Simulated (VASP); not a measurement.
# B2P (Pnnm) in VASP: relaxation of cell and atoms with PBE

Aim: the relaxation of cell and atoms of B2P with PBE.

Program: VASP 6.6.1. These are calculated values, not measurements. Logs are shortened: lines on timing, memory, paths and dates and some standing lists are left out, and cuts for length are marked.

### 1 The cell of the first run

Symmetry: Pnnm, No. 58, orthorhombic system. Conventional cell: a = 3.973 Å, b = 4.940 Å, c = 3.108 Å, α = 90.00°, β = 90.00°, γ = 90.00°. Within 2.2 Å of B (site symmetry m) lie 1 B at 1.68 Å and 3 P at 2.09 Å. Within 2.8 Å of P (site symmetry 2/m) lie 6 B at 2.09 Å.

### 2 Relaxation of cell and atoms, PBE

INCAR reads:

```
PREC     = Accurate       # precision mode
ENCUT    = 600            # plane-wave cutoff, eV
EDIFF    = 1E-7           # SCF threshold, eV
ISMEAR   = 0              # smearing method
SIGMA    = 0.1            # smearing width, eV
LREAL    = False          # projectors in reciprocal space
LASPH    = True           # aspherical terms in the spheres
NELM     = 60             # most SCF steps
ALGO     = Normal         # electronic algorithm
ISIF     = 3              # what is computed and relaxed
LWAVE    = False          # write WAVECAR
LCHARG   = False          # write CHGCAR
GGA      = PE             # functional
IBRION   = 2              # ionic algorithm
NSW      = 100            # ionic steps
EDIFFG   = -0.01          # ionic threshold
```

KPOINTS reads:

```
Automatic mesh
0
Gamma
  10 8 12
```

POSCAR reads:

```
B2P
1.0
    3.9727480319      0.0000000000      0.0000000000
    0.0000000000      4.9401657977      0.0000000000
    0.0000000000      0.0000000000      3.1081990929
B P
4 2
Direct
    0.1710228306      0.3996535718      0.0000000000
    0.8289771694      0.6003464282      0.0000000000
    0.6710228306      0.1003464282      0.5000000000
    0.3289771694      0.8996535718      0.5000000000
    0.0000000000      0.0000000000      0.0000000000
    0.5000000000      0.5000000000      0.5000000000
```

Potentials or basis: VASP PAW PBE potentials, release 64 (B, P).

Command:

```console
$ cat potpaw_PBE.64/B/POTCAR potpaw_PBE.64/P/POTCAR > POTCAR
$ mpirun -np 1 vasp_std > vasp.out
```

OUTCAR:

```text
PREC = Accurate
   ENCUT = 600
   EDIFF = 1E-7
   ISMEAR = 0
   LREAL = False
   LASPH = True
   NELM = 60
   ISIF = 3
   GGA = PE
   IBRION = 2
   NSW = 100
   EDIFFG = -0.01

 ion  position               nearest neighbor table
   1  0.171  0.400  0.000-   2 1.68   5 2.09   6 2.09   6 2.09
   2  0.829  0.600  0.000-   1 1.68   5 2.09   6 2.09   6 2.09
   3  0.671  0.100  0.500-   4 1.68   6 2.09   5 2.09   5 2.09
   4  0.329  0.900  0.500-   3 1.68   6 2.09   5 2.09   5 2.09
   5  0.000  0.000  0.000-   1 2.09   2 2.09   3 2.09   4 2.09   3 2.09   4 2.09
   6  0.500  0.500  0.500-   3 2.09   4 2.09   1 2.09   2 2.09   1 2.09   2 2.09

  LATTYP: Found a simple orthorhombic cell.
 ALAT       =     3.1081990929
 B/A-ratio  =     1.2781510814
 C/A-ratio  =     1.5893981209

  Lattice vectors:

 A1 = (   0.0000000000,   0.0000000000,   3.1081990929)
 A2 = (   3.9727480319,   0.0000000000,   0.0000000000)
 A3 = (   0.0000000000,   4.9401657977,   0.0000000000)

Analysis of symmetry for initial positions (statically):
=====================================================================
 Subroutine PRICEL returns:
 Original cell was already a primitive cell.

 Routine SETGRP: Setting up the symmetry group for a
 simple orthorhombic supercell.

 Subroutine GETGRP returns: Found  8 space group operations
 (whereof  4 operations were pure point group operations)
 out of a pool of  8 trial point group operations.

The static configuration has the point symmetry C_2h.
 The point group associated with its full space group is D_2h.

Analysis of symmetry for dynamics (positions and initial velocities):
=====================================================================
 Subroutine PRICEL returns:
 Original cell was already a primitive cell.

 Routine SETGRP: Setting up the symmetry group for a
 simple orthorhombic supercell.

 Subroutine GETGRP returns: Found  8 space group operations
 (whereof  4 operations were pure point group operations)
 out of a pool of  8 trial point group operations.

The dynamic configuration has the point symmetry C_2h.
 The point group associated with its full space group is D_2h.

 Subroutine INISYM returns: Found  8 space group operations
 (whereof  4 operations are pure point group operations),
 and found     1 'primitive' translations

----------------------------------------------------------------------------------------

                                     Primitive cell

  volume of cell :      61.0016

  direct lattice vectors                    reciprocal lattice vectors
     3.972748032  0.000000000  0.000000000     0.251714932  0.000000000  0.000000000
     0.000000000  4.940165798  0.000000000     0.000000000  0.202422356  0.000000000
     0.000000000  0.000000000  3.108199093     0.000000000  0.000000000  0.321729712

  length of vectors
     3.972748032  4.940165798  3.108199093     0.251714932  0.202422356  0.321729712

  position of ions in fractional coordinates (direct lattice)
     0.171022831  0.399653572  0.000000000
     0.828977169  0.600346428  0.000000000
     0.671022831  0.100346428  0.500000000
     0.328977169  0.899653572  0.500000000
     0.000000000  0.000000000  0.000000000
     0.500000000  0.500000000  0.500000000

  ion indices of the primitive-cell ions
   primitive index   ion index
                 1           1
                 2           2
                 3           3
                 4           4
                 5           5
                 6           6

----------------------------------------------------------------------------------------

 KPOINTS: Automatic mesh

Automatic generation of k-mesh.
 Grid dimensions read from file:
 generate k-points for:   10    8   12

 Generating k-lattice:

  Cartesian coordinates                     Fractional coordinates (reciprocal lattice)
     0.025171493  0.000000000  0.000000000     0.100000000  0.000000000  0.000000000
     0.000000000  0.025302795  0.000000000     0.000000000  0.125000000  0.000000000
     0.000000000  0.000000000  0.026810809     0.000000000  0.000000000  0.083333333

  Length of vectors
     0.025171493  0.025302795  0.026810809

  Shift w.r.t. Gamma in fractional coordinates (k-lattice)
     0.000000000  0.000000000  0.000000000

 Subroutine IBZKPT returns following result:
 ===========================================

 Found    210 irreducible k-points:

 Following reciprocal coordinates:
            Coordinates               Weight
  0.000000  0.000000  0.000000      1.000000
  0.100000  0.000000  0.000000      2.000000
  0.200000  0.000000  0.000000      2.000000
  0.300000  0.000000  0.000000      2.000000
  0.400000  0.000000  0.000000      2.000000
  0.500000  0.000000  0.000000      1.000000
[... 16 lines left out ...]
  0.400000  0.375000  0.000000      4.000000
  0.500000  0.375000  0.000000      2.000000
 [... further k-points ...]
   k-points           NKPTS =    210   k-points in BZ     NKDIM =    210   number of bands    NBANDS=     15
   number of dos      NEDOS =    301   number of ions     NIONS =      6
   total plane-waves  NPLWV =  35840
   dimension x,y,z NGX =    32 NGY =   40 NGZ =   28
   dimension x,y,z NGXF=    64 NGYF=   80 NGZF=   56
   ions per type =               4   2
   NGX,Y,Z   is equivalent  to a cutoff of  13.39, 13.46, 14.98 a.u.
   NGXF,Y,Z  is equivalent  to a cutoff of  26.78, 26.92, 29.95 a.u.
 SYSTEM =  unknown system
   PREC   = accura    normal or accurate (medium, high low for compatibility)
   ISTART =      0    job   : 0-new  1-cont  2-samecut
   ICHARG =      2    charge: 1-file 2-atom 10-const
   ISPIN  =      1    spin polarized calculation?
   LNONCOLLINEAR =      F non collinear calculations
   LSORBIT =      F    spin-orbit coupling
   LASPH  =      T    aspherical Exc in radial PAW
   ENCUT  =  600.0 eV  44.10 Ry    6.64 a.u.   7.93  9.87  6.21*2*pi/ulx,y,z
   NELM   =     60;   NELMIN=  2; NELMDL= -5     # of ELM steps
   EDIFF  = 0.1E-06   stopping-criterion for ELM
   LREAL  =      F    real-space projection
   EDIFFG = -.1E-01   stopping-criterion for IOM
   NSW    =    100    number of steps for IOM
   IBRION =      2    ionic relax: 0-MD 1-quasi-New 2-CG
   NFREE  =      1    steps in history (QN), initial steepest desc. (CG)
   ISIF   =      3    stress and relaxation
   ISYM   =      2    0-nonsym 1-usesym 2-fastsym
   POTIM  = 0.5000    time-step for ionic-motion
   TEBEG  =    0.0;   TEEND  =   0.0 temperature during run
   PSTRESS=    0.0 pullay stress
   NELECT =      22.0000    total number of electrons
   NUPDOWN=      -1.0000    fix difference up-down
   EMIN   =  10.00;   EMAX   =-10.00  energy-range for DOS
   EFERMI =   0.00;   METHOD = LEGACY
   ISMEAR =     0;   SIGMA  =   0.10  broadening in eV -4-tet -1-fermi 0-gaus
   EFERMI_NEDOS =   21; number of points for ismear=-14 and -15
   IALGO  =     38    algorithm
   IMIX   =      4    mixing-type and parameters
     AMIX     =   0.40;   BMIX     =  1.00
     AMIX_MAG =   1.60;   BMIX_MAG =  1.00
  volume/ion in A,a.u.               =      10.17        68.61
  Fermi-wavevector in a.u.,A,eV,Ry     =   1.165293  2.202085 18.475468  1.357909
  Thomas-Fermi vector in A             =   2.301821
   LORBIT       =      0    0 simple, 1 ext, 2 COOP (PROOUT), +10 PAW based schemes
   GGA     = PE    functional components
   LHFCALC =     F    Hartree Fock is set to
   AEXX    =    0.0000 exact exchange contribution
   IVDW    =     0    specifies the selected vdW correction
   LEPSILON=     F    determine dielectric tensor
   LRPA    =     F    only Hartree local field effects (RPA)
 conjugate gradient relaxation of ions
 non-spin polarized calculation
 Gauss-broadening in eV      SIGMA  =   0.10
  energy-cutoff  :      600.00
  volume of cell :       61.00
 maximum number of plane-waves:      2052
 NGX is ok and might be reduce to    32

--------------------------------------- Ionic step        1  -------------------------------------------

 number of electron      21.9999999 magnetization

 Free energy of the ion-electron system (eV)
  ---------------------------------------------------
  ext. energy  EPLUGINS =         0.00000000
  ---------------------------------------------------
  free energy    TOTEN  =       -33.41864787 eV

  energy without entropy =      -33.40837671  energy(sigma->0) =      -33.41351229

------------------------ aborting loop because EDIFF is reached ----------------------------------------

  FORCE on cell =-STRESS in cart. coord.  units (eV):
  Direction    XX          YY          ZZ          XY          YZ          ZX
  --------------------------------------------------------------------------------------
  -------------------------------------------------------------------------------------
  Total        0.0542300      0.0189920     -0.6111853      0.0000000      0.0000000      0.0000000
  in kB        1.4243228      0.4988147    -16.0524786      0.0000000      0.0000000      0.0000000
  external PRESSURE =      -4.7097804 kB  Pullay stress =       0.0000000 kB
[... 265 lines left out ...]
  energy  without entropy=      -33.4118972058  energy(sigma->0) =      -33.41684760

--------------------------------------- Ionic step        8  -------------------------------------------

 number of electron      21.9999999 magnetization

 Free energy of the ion-electron system (eV)
  ---------------------------------------------------
  ext. energy  EPLUGINS =         0.00000000
  ---------------------------------------------------
  free energy    TOTEN  =       -33.42182324 eV

  energy without entropy =      -33.41195432  energy(sigma->0) =      -33.41688878

 E-fermi :   7.5024     XC(G=0): -11.3427

 val. band max:        7.4986098018   @ k =   0.1000   0.2500   0.0833
 cond. band min:       7.5032582571   @ k =   0.2000   0.0000   0.1667
 fundamental gap:      0.0046484553
 Fermi energy:         7.5024004014

 k-point     1 :       0.0000    0.0000    0.0000
  band No.  band energies     occupation
      1      -8.2528      2.00000
      2      -4.5827      2.00000
      3      -1.6248      2.00000
      4       0.2211      2.00000
      5       0.3734      2.00000
      6       3.7597      2.00000
      7       3.7627      2.00000
      8       3.7856      2.00000
      9       4.4008      2.00000
     10       6.0685      2.00000
     11       6.8485      2.00000
     12       9.4886      0.00000
     13      10.2225      0.00000
     14      10.6385      0.00000
     15      11.0131      0.00000
[... 397 lines left out ...]
 k-point    24 :       0.5000    0.3750    0.0000
  band No.  band energies     occupation
      1      -6.1490      2.00000
      2      -6.1490      2.00000
      3      -3.1951      2.00000
      4      -3.1951      2.00000
      5       3.5987      2.00000
      6       3.5987      2.00000
      7       6.0916      2.00000
      8       6.0916      2.00000
      9       6.6270      2.00000
     10       6.6270      2.00000
     11       7.1093      2.00000
     12       7.1093      2.00000
     13       7.9891      0.00000
     14       7.9891      0.00000
     15      10.7200      0.00000

 [... further k-points ...]

------------------------ aborting loop because EDIFF is reached ----------------------------------------

  FORCE on cell =-STRESS in cart. coord.  units (eV):
  Direction    XX          YY          ZZ          XY          YZ          ZX
  --------------------------------------------------------------------------------------
  -------------------------------------------------------------------------------------
  Total       -0.0124449      0.0116242      0.0071733      0.0000000      0.0000000      0.0000000
  in kB       -0.3283710      0.3067184      0.1892745      0.0000000      0.0000000      0.0000000
  external PRESSURE =       0.0558740 kB  Pullay stress =       0.0000000 kB
[... 21 lines left out ...]
  FREE ENERGIE OF THE ION-ELECTRON SYSTEM (eV)
  ---------------------------------------------------
  free  energy   TOTEN  =       -33.4218232406 eV

  energy  without entropy=      -33.4119543208  energy(sigma->0) =      -33.41688878

 reached required accuracy - stopping structural energy minimisation
```

Wall time 8.3 min (1 thread of Intel Xeon Platinum 8488C (Sapphire Rapids), shared host); peak memory 0.33 GiB.

Results:

| Property | Result |
| --- | --- |
| Free energy | -33.4218 eV |
| Relaxed volume | 10.12 Å³/atom |
| Relaxed cell | a = 3.981 Å, b = 4.935 Å, c = 3.091 Å, α = 90.00°, β = 90.00°, γ = 90.00° |
| Space group after relaxing (to 0.1 Å) | Pnnm (No. 58) |
| Energy gained by relaxing | 0.5 meV/atom |
| Ionic steps | 8 |
| Pressure after relaxing | 0.0 GPa |
| Band gap on the k mesh | zero (bands 11 and 12 overlap by 3.13 eV) |

Forces on the atoms (eV/Å):
```
B    0.000 -0.002  0.000
B    0.000  0.002  0.000
B    0.000  0.002  0.000
B    0.000 -0.002  0.000
P    0.000  0.000  0.000
P    0.000  0.000  0.000
```

The path:
```
step  energy change (eV)  largest force (eV/Å)  pressure (GPa)  volume (Å³)
   1              0.0000                0.0877           -0.47        61.00
   2             -0.0023                0.0656            0.00        60.74
   3             -0.0023                0.0671            0.02        60.73
   4             -0.0029                0.0251            0.14        60.69
   5             -0.0030                0.0271            0.20        60.67
   6             -0.0031                0.0004           -0.12        60.77
   7             -0.0032                0.0044           -0.07        60.75
   8             -0.0032                0.0023            0.01        60.72
```

Final structure:
```cif
data_structure
_symmetry_space_group_name_H-M 'P 1'
_symmetry_Int_Tables_number 1
_cell_length_a 3.9811
_cell_length_b 4.9349
_cell_length_c 3.0907
_cell_angle_alpha 90.000
_cell_angle_beta 90.000
_cell_angle_gamma 90.000
_cell_volume 60.72
loop_
_atom_site_label
_atom_site_type_symbol
_atom_site_fract_x
_atom_site_fract_y
_atom_site_fract_z
_atom_site_occupancy
B1 B 0.16971 0.39800 0.00000 1
B2 B 0.83029 0.60200 0.00000 1
B3 B 0.66971 0.10200 0.50000 1
B4 B 0.33029 0.89800 0.50000 1
P1 P 0.00000 0.00000 0.00000 1
P2 P 0.50000 0.50000 0.50000 1
```
